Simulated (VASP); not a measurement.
# As3W2S4 (an interface model) in VASP: single point with PBEsol+D4

Aim: the single point of As3W2S4 (an interface model) with PBEsol+D4.

Program: VASP 6.6.1. These are calculated values, not measurements. Logs are shortened: lines on timing, memory, paths and dates and some standing lists are left out, and cuts for length are marked.

## Step 1: The cell of the first run

The cell holds layers of an interface, 18 atoms: a = 6.184 Å, b = 6.184 Å, c = 22.740 Å, α = 90.00°, β = 90.00°, γ = 120.00°.

## Step 2: Single point, PBEsol+D4

The input, INCAR:

```
PREC = Accurate
ENCUT = 400
EDIFF = 1E-6
ISMEAR = 0
SIGMA = 0.04
LREAL = False
LASPH = True
NELM = 120
ALGO = Normal
ISIF = 2
LWAVE = False
LCHARG = False
LDIPOL = True
IDIPOL = 3
DIPOL = 0.5 0.5 0.479
GGA = PS
IVDW = 13
NBANDS = 82
GGA_COMPAT = False
NELMDL = -8
```

The input, KPOINTS:

```
regular mesh
0
Gamma
  6 6 1
```

The input, POSCAR:

```
As3W2S4
1.0
    6.1840499726      0.0000000000      0.0000000000
   -3.0920249863      5.3555444136      0.0000000000
    0.0000000000      0.0000000000     22.7400000000
S W As
8 4 6
Direct
    0.3333330000      0.1666670000      0.3292452277
    0.3326595094      0.6657754387      0.3292160880
    0.8328615251      0.1667086065      0.3292363922
    0.8333906480      0.6672068638      0.3291759928
    0.3339190841      0.1667038845      0.4688571569
    0.3322003229      0.6648564418      0.4686559583
    0.8325350409      0.1666077359      0.4688609890
    0.8340014331      0.6683856899      0.4681525296
    0.1659934805      0.3323753034      0.3989807342
    0.1670757563      0.8334921532      0.3988895845
    0.6668077506      0.3338231623      0.3989538287
    0.6659467683      0.8334499689      0.3988918335
    0.7777780000      0.5555560000      0.6103875331
    0.4474080254      0.9005841990      0.6084216776
    0.1198022004      0.2314923307      0.6079722357
    0.4437321494      0.2259570485      0.6713722605
    0.1186030790      0.5628146110      0.6693009069
    0.7824493281      0.8986700791      0.6681203636
```

Potentials or basis: VASP PAW PBE potentials, release 64 (S, W_sv, As).

The run is started by

```bash
cat potpaw_PBE.64/S/POTCAR potpaw_PBE.64/W_sv/POTCAR potpaw_PBE.64/As/POTCAR > POTCAR
mpirun -np 1 vasp_std > vasp.out
```

OUTCAR:

```text
PREC = Accurate
   ENCUT = 400
   EDIFF = 1E-6
   ISMEAR = 0
   LREAL = False
   LASPH = True
   NELM = 120
   ISIF = 2
   GGA = PS
   IVDW = 13
   NELMDL = -8

 ion  position               nearest neighbor table
   1  0.333  0.167  0.329-  10 2.39   9 2.39  11 2.39
   2  0.333  0.666  0.329-  12 2.39  10 2.39   9 2.39
   3  0.833  0.167  0.329-  12 2.39  11 2.39   9 2.39
   4  0.833  0.667  0.329-  11 2.39  10 2.39  12 2.39
   5  0.334  0.167  0.469-  11 2.39  10 2.39   9 2.39
   6  0.332  0.665  0.469-   9 2.38  12 2.39  10 2.39
   7  0.833  0.167  0.469-  11 2.39   9 2.39  12 2.39
   8  0.834  0.668  0.468-  10 2.38  12 2.38  11 2.38
   9  0.166  0.332  0.399-   6 2.38   1 2.39   3 2.39   2 2.39   7 2.39   5 2.39  10 3.09  12 3.09
                            11 3.09  11 3.09  12 3.10  10 3.10
  10  0.167  0.833  0.399-   8 2.38   1 2.39   2 2.39   4 2.39   6 2.39   5 2.39  12 3.09   9 3.09
                            11 3.09  11 3.09   9 3.10  12 3.10
  11  0.667  0.334  0.399-   8 2.38   3 2.39   1 2.39   5 2.39   4 2.39   7 2.39   9 3.09  12 3.09
                            10 3.09  10 3.09  12 3.09   9 3.09
  12  0.666  0.833  0.399-   8 2.38   3 2.39   2 2.39   4 2.39   6 2.39   7 2.39  10 3.09   9 3.09
                            11 3.09  11 3.09   9 3.10  10 3.10
  13  0.778  0.556  0.610-  16 2.48  17 2.48  18 2.48
  14  0.447  0.901  0.608-  16 2.48  18 2.48  17 2.48
  15  0.120  0.231  0.608-  17 2.48  16 2.48  18 2.48
  16  0.444  0.226  0.671-  13 2.48  14 2.48  15 2.48
  17  0.119  0.563  0.669-  13 2.48  15 2.48  14 2.48
  18  0.782  0.899  0.668-  14 2.48  13 2.48  15 2.48

  LATTYP: Found a hexagonal cell.
 ALAT       =     6.1840499726
 C/A-ratio  =     3.6772018500

  Lattice vectors:

 A1 = (   6.1840499726,   0.0000000000,   0.0000000000)
 A2 = (  -3.0920249863,   5.3555444136,   0.0000000000)
 A3 = (   0.0000000000,   0.0000000000,  22.7400000000)

Analysis of symmetry for initial positions (statically):
=====================================================================
 Subroutine PRICEL returns:
 Original cell was already a primitive cell.

 Routine SETGRP: Setting up the symmetry group for a
 hexagonal supercell.

 Subroutine GETGRP returns: Found  1 space group operations
 (whereof  1 operations were pure point group operations)
 out of a pool of 24 trial point group operations.

The static configuration has the point symmetry C_1 .

Analysis of symmetry for dynamics (positions and initial velocities):
=====================================================================
 Subroutine PRICEL returns:
 Original cell was already a primitive cell.

 Routine SETGRP: Setting up the symmetry group for a
 hexagonal supercell.

 Subroutine GETGRP returns: Found  1 space group operations
 (whereof  1 operations were pure point group operations)
 out of a pool of 24 trial point group operations.

The dynamic configuration has the point symmetry C_1 .

 Subroutine INISYM returns: Found  1 space group operations
 (whereof  1 operations are pure point group operations),
 and found     1 'primitive' translations

----------------------------------------------------------------------------------------

                                     Primitive cell

  volume of cell :     753.1250

  direct lattice vectors                    reciprocal lattice vectors
     6.184049973  0.000000000  0.000000000     0.161706326  0.093361190  0.000000000
    -3.092024986  5.355544414  0.000000000     0.000000000  0.186722380  0.000000000
     0.000000000  0.000000000 22.740000000     0.000000000  0.000000000  0.043975374

  length of vectors
     6.184049973  6.184050006 22.740000000     0.186722381  0.186722380  0.043975374

  position of ions in fractional coordinates (direct lattice)
     0.333333000  0.166667000  0.329245228
     0.332659509  0.665775439  0.329216088
     0.832861525  0.166708607  0.329236392
     0.833390648  0.667206864  0.329175993
     0.333919084  0.166703885  0.468857157
     0.332200323  0.664856442  0.468655958
[... 10 lines left out ...]
     0.118603079  0.562814611  0.669300907
     0.782449328  0.898670079  0.668120364

  ion indices of the primitive-cell ions
   primitive index   ion index
                 1           1
                 2           2
                 3           3
                 4           4
                 5           5
                 6           6
[... 10 lines left out ...]
                17          17
                18          18

----------------------------------------------------------------------------------------

 KPOINTS: regular mesh

Automatic generation of k-mesh.
 Grid dimensions read from file:
 generate k-points for:    6    6    1

 Generating k-lattice:

  Cartesian coordinates                     Fractional coordinates (reciprocal lattice)
     0.026951054  0.015560198  0.000000000     0.166666667  0.000000000  0.000000000
     0.000000000  0.031120397  0.000000000     0.000000000  0.166666667  0.000000000
     0.000000000  0.000000000  0.043975374     0.000000000  0.000000000  1.000000000

  Length of vectors
     0.031120397  0.031120397  0.043975374

  Shift w.r.t. Gamma in fractional coordinates (k-lattice)
     0.000000000  0.000000000  0.000000000

 Subroutine IBZKPT returns following result:
 ===========================================

 Found     20 irreducible k-points:

 Following reciprocal coordinates:
            Coordinates               Weight
  0.000000  0.000000  0.000000      1.000000
  0.166667  0.000000  0.000000      2.000000
  0.000000  0.166667  0.000000      2.000000
 -0.166667  0.166667  0.000000      2.000000
  0.333333  0.000000  0.000000      2.000000
  0.000000  0.333333  0.000000      2.000000
[... 12 lines left out ...]
  0.500000 -0.166667  0.000000      2.000000
  0.333333  0.333333  0.000000      2.000000
   k-points           NKPTS =     20   k-points in BZ     NKDIM =     20   number of bands    NBANDS=     82
   number of dos      NEDOS =    301   number of ions     NIONS =     18
   total plane-waves  NPLWV = 240000
   dimension x,y,z NGX =    40 NGY =   40 NGZ =  150
   dimension x,y,z NGXF=    80 NGYF=   80 NGZF=  300
   ions per type =               8   4   6
   NGX,Y,Z   is equivalent  to a cutoff of  10.75, 10.75, 10.97 a.u.
   NGXF,Y,Z  is equivalent  to a cutoff of  21.51, 21.51, 21.93 a.u.
 SYSTEM =  unknown system
   PREC   = accura    normal or accurate (medium, high low for compatibility)
   ISTART =      0    job   : 0-new  1-cont  2-samecut
   ICHARG =      2    charge: 1-file 2-atom 10-const
   ISPIN  =      1    spin polarized calculation?
   LNONCOLLINEAR =      F non collinear calculations
   LSORBIT =      F    spin-orbit coupling
   LASPH  =      T    aspherical Exc in radial PAW
   ENCUT  =  400.0 eV  29.40 Ry    5.42 a.u.  10.08 10.08 37.08*2*pi/ulx,y,z
   NELM   =    120;   NELMIN=  2; NELMDL= -8     # of ELM steps
   EDIFF  = 0.1E-05   stopping-criterion for ELM
   LREAL  =      F    real-space projection
   EDIFFG = 0.1E-04   stopping-criterion for IOM
   NSW    =      0    number of steps for IOM
   IBRION =     -1    ionic relax: 0-MD 1-quasi-New 2-CG
   NFREE  =      0    steps in history (QN), initial steepest desc. (CG)
   ISIF   =      2    stress and relaxation
   ISYM   =      2    0-nonsym 1-usesym 2-fastsym
   POTIM  = 0.5000    time-step for ionic-motion
   TEBEG  =    0.0;   TEEND  =   0.0 temperature during run
   PSTRESS=    0.0 pullay stress
   NELECT =     134.0000    total number of electrons
   NUPDOWN=      -1.0000    fix difference up-down
   EMIN   =  10.00;   EMAX   =-10.00  energy-range for DOS
   EFERMI =   0.00;   METHOD = LEGACY
   ISMEAR =     0;   SIGMA  =   0.04  broadening in eV -4-tet -1-fermi 0-gaus
   EFERMI_NEDOS =   21; number of points for ismear=-14 and -15
   IALGO  =     38    algorithm
   IMIX   =      4    mixing-type and parameters
     AMIX     =   0.40;   BMIX     =  1.00
     AMIX_MAG =   1.60;   BMIX_MAG =  1.00
  volume/ion in A,a.u.               =      41.84       282.35
  Fermi-wavevector in a.u.,A,eV,Ry     =   0.920776  1.740015 11.535411  0.847829
  Thomas-Fermi vector in A             =   2.046119
   LORBIT       =      0    0 simple, 1 ext, 2 COOP (PROOUT), +10 PAW based schemes
   GGA     = PS    functional components
   LHFCALC =     F    Hartree Fock is set to
   AEXX    =    0.0000 exact exchange contribution
   IVDW    =    13    specifies the selected vdW correction
   LEPSILON=     F    determine dielectric tensor
   LRPA    =     F    only Hartree local field effects (RPA)
 non-spin polarized calculation
 Gauss-broadening in eV      SIGMA  =   0.04
  energy-cutoff  :      400.00
  volume of cell :      753.13
 maximum number of plane-waves:     13698
   NGX = 21   NGY = 21   NGZ = 75

 dipolmoment           0.000000      0.000000     -0.001061 electrons x Angstroem

 number of electron     134.0000004 magnetization

 dipolmoment           0.000000      0.000000      0.001987 electrons x Angstroem

 Free energy of the ion-electron system (eV)
  ---------------------------------------------------
  ext. energy  EPLUGINS =         0.00000000
  ---------------------------------------------------
  free energy    TOTEN  =      -130.87793780 eV

  energy without entropy =     -130.87793780  energy(sigma->0) =     -130.87793780

 E-fermi :   0.2704     XC(G=0):  -5.3860

 val. band max:       -0.1098790318   @ k =   0.0000   0.1667   0.0000
 cond. band min:       1.0854284107   @ k =   0.3333   0.3333   0.0000
 fundamental gap:      1.1953074426
 Fermi energy:         0.2704279803

 k-point     1 :       0.0000    0.0000    0.0000
  band No.  band energies     occupation
      1     -74.3087      2.00000
      2     -74.2852      2.00000
      3     -74.2839      2.00000
      4     -74.2785      2.00000
      5     -38.8203      2.00000
      6     -38.8187      2.00000
[... 71 lines left out ...]
     78       2.9657      0.00000
     79       2.9895      0.00000
[... 1556 lines left out ...]
     78       2.5821      0.00000
     79       2.7066      0.00000
 [bands above 79 left out]

------------------------ aborting loop because EDIFF is reached ----------------------------------------

 vacuum level on the upper side and lower side of the slab       (xc-potential included)        -0.158        -0.145

  DFT-D4 for vdW energy calculation

  Edisp (eV):   -3.59907

  FORCE on cell =-STRESS in cart. coord.  units (eV):
  Direction    XX          YY          ZZ          XY          YZ          ZX
  --------------------------------------------------------------------------------------
  -------------------------------------------------------------------------------------
  Total       3.91369     3.92002     0.55705    -0.00854    -0.03997    -0.08405
  in kB       8.32587     8.33934     1.18505    -0.01817    -0.08502    -0.17880
  external pressure =        5.95 kB  Pullay stress =        0.00 kB

 VOLUME and BASIS-vectors are now :
 -----------------------------------------------------------------------------
  energy-cutoff  :      400.00
  volume of cell :      753.13
      direct lattice vectors                 reciprocal lattice vectors
     6.184049973  0.000000000  0.000000000     0.161706326  0.093361190  0.000000000
    -3.092024986  5.355544414  0.000000000     0.000000000  0.186722380  0.000000000
     0.000000000  0.000000000 22.740000000     0.000000000  0.000000000  0.043975374

 POSITION                                       TOTAL-FORCE (eV/Angst)
 -----------------------------------------------------------------------------------
      1.54601      0.89259      7.48704         0.012212      0.006568     -0.017837
     -0.00141      3.56559      7.48637        -0.000001      0.000151     -0.017026
      4.63499      0.89282      7.48684        -0.000325     -0.000061     -0.017195
      3.09071      3.57326      7.48546        -0.000152     -0.000183     -0.017061
      1.54952      0.89279     10.66181         0.000145     -0.000078      0.014008
     -0.00141      3.56067     10.65724         0.000692      0.000377      0.016429
[... 10 lines left out ...]
     -1.00679      3.01418     15.21990         0.003128      0.000301      0.110620
      2.06000      4.81287     15.19306        -0.001148      0.004214      0.108413
 -----------------------------------------------------------------------------------
    total drift:                                0.000214      0.000014      0.001528

  FREE ENERGIE OF THE ION-ELECTRON SYSTEM (eV)
  ---------------------------------------------------
  free  energy   TOTEN  =      -134.4770118041 eV

  energy  without entropy=     -134.4770118041  energy(sigma->0) =     -134.47701180

 vacuum level on the upper side and lower side of the slab         5.066         5.086
```

It took 64 min on 1 thread of Intel Xeon 8259CL, shared host; peak memory 0.92 GiB.

What came out:

| Item | Value |
| --- | --- |
| Free energy | -134.4770 eV |
| Largest force | 0.114 eV/Å |
| Band gap on the k mesh | 1.20 eV (least direct gap 1.54 eV) |
| Dispersion energy per atom | -0.200 eV |

Forces in eV/Å, atoms in the order of the input:
```
S    0.012  0.007 -0.018
S    0.000  0.000 -0.017
S    0.000  0.000 -0.017
S    0.000  0.000 -0.017
S    0.000  0.000  0.014
S    0.001  0.000  0.016
S    0.000  0.000  0.017
S    0.000  0.000  0.017
W    0.001 -0.001 -0.002
W    0.000  0.001 -0.002
W    0.000  0.000 -0.001
W    0.000  0.000 -0.002
As  -0.012 -0.014 -0.107
As  -0.004  0.003 -0.107
As   0.003  0.003 -0.107
As  -0.003 -0.003  0.114
As   0.003  0.000  0.111
As  -0.001  0.004  0.108
```

Caveat: the PAW data sets were made with another functional, which shifts forces and pressure a little; spin-orbit coupling is left out, which moves the levels of the heavy elements.
